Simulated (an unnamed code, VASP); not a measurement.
InTe4: VASP beside the unnamed code

```
CELL_PARAMETERS angstrom
5.84648 0.00000 0.00000
0.00000 5.84648 0.00000
0.00000 0.00000 5.84648
ATOMIC_POSITIONS crystal
In 0.50000 0.50000 0.50000
Te 0.50000 0.00000 0.00000
Te 0.00000 0.50000 0.00000
Te 0.00000 0.00000 0.50000
Te 0.00000 0.00000 0.00000
```

Alike in both runs: functional PBE; k mesh 6 × 6 × 6; occupations gaussian, width 0.1 eV; no spin polarisation.

The unnamed code relaxed the structure, and its values are those at the end. VASP's run is a single point on that final structure, the one shown.

```csv
,VASP,unnamed code
version,VASP 6.6.1,unnamed code
potentials or method,"VASP PAW PBE potentials, release 64 (In_d, Te)","scalar-relativistic, plane waves, PAW"
plane-wave cutoff (eV),520,420
valence electrons in the cell,37,77
```

```tsv
	VASP	unnamed code	unnamed code less VASP
gap on the k mesh at the Fermi level (eV)	none	none	-
pressure (GPa)	0.0	0.0	+0.03
```

A gap of «none» marks a metal or a gap that the smearing closes. The functional is the same, so the differences come from potentials, cutoffs and numerics. VASP's potentials hold 37 valence electrons a cell and the unnamed code's 77, so a difference there can come from the potentials and not from the codes.

Spin-orbit coupling is off throughout.

Cost of the runs:

|  | VASP | unnamed code |
| --- | --- | --- |
| wall time | not given | 18 s |
| run on | 1 core | 1 thread |
| processor | AMD EPYC 7R13 (Zen 3) | Intel Xeon 6975P-C (Granite Rapids) |
| launch command | `mpirun -np 1 vasp_std > vasp.out` | `dft run input.yaml --threads 1 --pin off --max-ram 2560MiB --backend cpu --events-out ev --progress --plain --runs-dir out` |

Each time is that of a single run on a shared host, so it is rough. The unnamed code's time covers its whole relaxation, of 3 steps. The unnamed code was a development build.
